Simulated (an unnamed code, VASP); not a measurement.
**Two plane-wave programs on Te4W**

```
Te W
1.0
    -3.33782    3.33782    3.33782
     3.33782   -3.33782    3.33782
     3.33782    3.33782   -3.33782
Te W
4 1
Direct
  0.00000 0.00000 0.50000
  0.50000 0.00000 0.00000
  0.00000 0.50000 0.00000
  0.50000 0.50000 0.50000
  0.00000 0.00000 0.00000
```

Change from the starting cell: species swapped into the Hg4Pt type (Im-3m, No. 229).

Alike in both runs: functional PBE; k mesh 8 × 8 × 8; occupations gaussian, width 0.1 eV; no spin polarisation.

The unnamed code relaxed the structure, and its values are those at the end. VASP's run is a single point on that final structure, the one shown.

|  | VASP | unnamed code |
| --- | --- | --- |
| version | VASP 6.6.1 | unnamed code |
| potentials or method | VASP PAW PBE potentials, release 64 (Te, W_sv) | scalar-relativistic, plane waves, PAW |
| plane-wave cutoff (eV) | 520 | 420 |
| valence electrons in the cell | 38 | 78 |

```csv
,VASP,unnamed code,unnamed code less VASP
gap on the k mesh at the Fermi level (eV),none,none,-
pressure (GPa),0.0,0.0,+0.02
```

A gap of «none» marks a metal or a gap that the smearing closes. The functional is the same, so the differences come from potentials, cutoffs and numerics. VASP's potentials hold 38 valence electrons a cell and the unnamed code's 78, so a difference there can come from the potentials and not from the codes.

Spin-orbit coupling is off throughout.

How long it took:

- unnamed code: 126 s of wall time on 1 thread of an Arm Neoverse N1, started by `dft run input.yaml --threads 1 --pin off --max-ram 2560MiB --backend cpu --events-out ev --progress --plain --runs-dir out`.

Each time is that of a single run on a shared host, so it is rough. The unnamed code's time covers its whole relaxation, of 5 steps. The unnamed code was a development build. These times show the scale of the cost.
